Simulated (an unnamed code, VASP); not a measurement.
## Si: VASP beside the unnamed code

Contents of INCAR:

```
PREC = Accurate
ENCUT = 520
EDIFF = 1E-6
ISMEAR = 0
SIGMA = 0.03
LREAL = F
LASPH = T
NELM = 60
ALGO = Normal
ISIF = 2
LWAVE = F
LCHARG = F
GGA = CA
NBANDS = 16
```

The input KPOINTS:

```
regular mesh
0
Gamma
  12 12 6
```

The input POSCAR:

```
Si
1.0
    4.0678030768     -0.1013149084      0.0000000000
   -2.1216428229      3.1125484317      0.0000000000
    0.0000000000      0.0000000000      6.2886938331
Si
4
Direct
    0.3333333333      0.6666666667      0.0630360460
    0.6666666667      0.3333333333      0.5630360460
    0.3333333333      0.6666666667      0.4369639540
    0.6666666667      0.3333333333      0.9369639540
```

Input for the unnamed code:

```yaml
crystal:
  lattice:
    - [4.0678030768, -0.1013149084, 0.0]
    - [-2.1216428229, 3.1125484317, 0.0]
    - [0.0, 0.0, 6.2886938331]
  atoms:
    - { symbol: Si, position: [0.3333333333, 0.6666666667, 0.063036046] }
    - { symbol: Si, position: [0.6666666667, 0.3333333333, 0.563036046] }
    - { symbol: Si, position: [0.3333333333, 0.6666666667, 0.436963954] }
    - { symbol: Si, position: [0.6666666667, 0.3333333333, 0.936963954] }
basis:
  ecutwfc: 420
kpoints:
  mp_grid: { grid: [12, 12, 6] }
hamiltonian:
  xc: lda
  pseudopotentials: { kind: paw, paw: { folder: soft_1 } }
scf:
  occupations: { method: gaussian, width: 0.03 }
output:
  forces: true
  stress: true
  eigenvalues: true
```

Change from the starting cell: engineering shear strain xy -0.0533, strain +e along x and -e along y +0.0700.

Alike in both runs: task single point; functional LDA; k mesh 12 × 12 × 6; occupations gaussian, width 0.03 eV; no spin polarisation.

|  | VASP | unnamed code |
| --- | --- | --- |
| version | VASP 6.6.1 | unnamed code |
| potentials or method | VASP PAW LDA potentials, release 64 (Si) | scalar-relativistic, plane waves, PAW |
| plane-wave cutoff (eV) | 520 | 420 |
| valence electrons in the cell | 16 | 16 |

|  | VASP | unnamed code | unnamed code less VASP |
| --- | --- | --- | --- |
| gap on the k mesh at the Fermi level (eV) | none | none | - |
| pressure (GPa) | 1.9 | 1.8 | -0.05 |
| traceless stress, the component that is largest in VASP (GPa) | 13.52 | 13.50 | -0.026 |
| rms of the force components (eV/Å) | 0.905 | 0.904 | -0.0014 |

The unnamed code warns that its potentials were made for another functional, while VASP's fit it. LDA's correlation is that of Perdew and Zunger in VASP and of Perdew and Wang (1992) in the unnamed code. Atom by atom the forces differ by 0.002 eV/Å (rms over components). A gap of «none» marks a metal or a gap that the smearing closes.

How long it took:

|  | VASP | unnamed code |
| --- | --- | --- |
| wall time | not given | 14 s |
| run on | 1 core | 2 threads |
| processor | Intel Xeon Platinum 8259CL (Skylake/Cascade Lake) | Arm Neoverse N1 |
| launch command | `mpirun -np 1 vasp_std > vasp.out` | `dft run input.yaml --threads 2 --pin off --max-ram 4096MiB --backend cpu --events-out ev --progress --plain --runs-dir out` |

Each time is that of a single run on a shared host, so it is rough. A time includes anything else that the run computed. The unnamed code was a development build. These times show the scale of the cost.
